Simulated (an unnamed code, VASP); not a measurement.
# Ti2PdS2 in VASP and in the unnamed code

```
CELL_PARAMETERS angstrom
4.10476 0.00000 0.00000
-2.05238 3.55483 0.00000
0.00000 0.00000 7.68564
ATOMIC_POSITIONS crystal
Ti 0.33333 0.66667 0.71230
Ti 0.33333 0.66667 0.28770
Pd 0.66667 0.33333 0.00000
S 0.66667 0.33333 0.50000
S 0.00000 0.00000 0.00000
```

Alike in both runs: task relaxation of cell and atoms; functional PBE; k mesh 5 × 5 × 2; occupations gaussian, width 0.2 eV; collinear spin.

|  | VASP | unnamed code |
| --- | --- | --- |
| version | VASP 6.6.1 | unnamed code |
| potentials or method | VASP PAW PBE potentials, release 64 (Ti_sv, Pd, S) | scalar-relativistic, plane waves, PAW |
| plane-wave cutoff (eV) | 500 | 420 |
| valence electrons in the cell | 46 | 54 |

|  | VASP | unnamed code | unnamed code less VASP |
| --- | --- | --- | --- |
| gap on the k mesh at the Fermi level, each at its own relaxed structure (eV) | none | none | - |
| net moment per atom (μB) | 0.00 | 0.00 | 0.000 |
| relaxed volume (Å³/atom) | 16.41 | 16.35 | -0.066 |
| relaxed length of the cell vector where the two differ most in proportion (Å) | 6.499 | 6.478 | -0.0204 |

A gap of «none» marks a metal or a gap that the smearing closes. VASP's potentials hold 46 valence electrons a cell and the unnamed code's 54, so a difference there can come from the potentials and not from the codes. The unnamed code's warnings: seeded moment not kept.

The k mesh is coarse, so the values compare programs but aren't converged. Noted on VASP's run: the volume moved by over 15 %.

Time and hardware:

|  | VASP | unnamed code |
| --- | --- | --- |
| wall time | not given | 70 s |
| run on | 1 core | 1 thread |
| processor | virtual AMD Turin | Intel Xeon Platinum 8488C (Sapphire Rapids) |
| launch command | `mpirun -np 1 vasp_std > vasp.out` | `dft run input.yaml --threads 1 --pin off --max-ram 2560MiB --backend cpu --events-out ev --progress --plain --runs-dir out` |

Each run was timed once on a shared host, so it is rough. The unnamed code's time covers its whole relaxation, of 7 steps. The unnamed code was a development build. These times show the scale of the cost.
